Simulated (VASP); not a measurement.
Set up this calculation in VASP 6.6.1, as the native input.

```yaml
Task: single point
Functional: PBE
Potentials_or_basis: VASP PAW PBE potentials, release 64 (In_d, Se)
Cutoff: 520 eV
k_mesh: 10 × 10 × 10
Occupations: gaussian, width 0.05 eV
Spin: no spin polarisation
Dipole_correction: no
Further_INCAR_settings: ALGO = Normal; EDIFF = 1e-06; NBANDS = 27
```

The structure of InSe lies in POSCAR:

```
InSe
1.0
    2.0218394263      1.1673095370      8.7016546862
   -2.0218394263      1.1673095370      8.7016546862
    0.0000000000     -2.3346190740      8.7016546862
In Se
2 2
Direct
    0.0024918767      0.0024918767      0.0024918767
    0.1096888656      0.1096888656      0.1096888656
    0.6209374285      0.6209374285      0.6209374285
    0.8245818291      0.8245818291      0.8245818291
```

These files were run (other wordings do the same):

INCAR

```
PREC = Accurate ; ENCUT = 520
EDIFF = 1E-6 ; ISMEAR = 0
SIGMA = 0.05 ; LREAL = False
LASPH = True ; NELM = 100
ALGO = Normal ; ISIF = 2
LWAVE = False ; LCHARG = False
GGA = PE ; NBANDS = 27
```

KPOINTS

```
regular mesh
0
Gamma
  10 10 10
```

Potentials or basis: VASP PAW PBE potentials, release 64 (In_d, Se).

Command:

```bash
$ cat potpaw_PBE.64/In_d/POTCAR potpaw_PBE.64/Se/POTCAR > POTCAR
$ mpirun -np 1 vasp_std > vasp.out
```

It gave:

The pressure is 1.7 GPa and the largest force is 0.226 eV/Å. The band gap on the k mesh is 0.51 eV.

Caveat: spin-orbit coupling is left out, which moves the levels of the heavy elements.

Run time: 17 min on 1 thread of Intel(R) Xeon(R) 6975P-C (Granite Rapids), with other jobs on the host, peak memory 0.84 GiB.
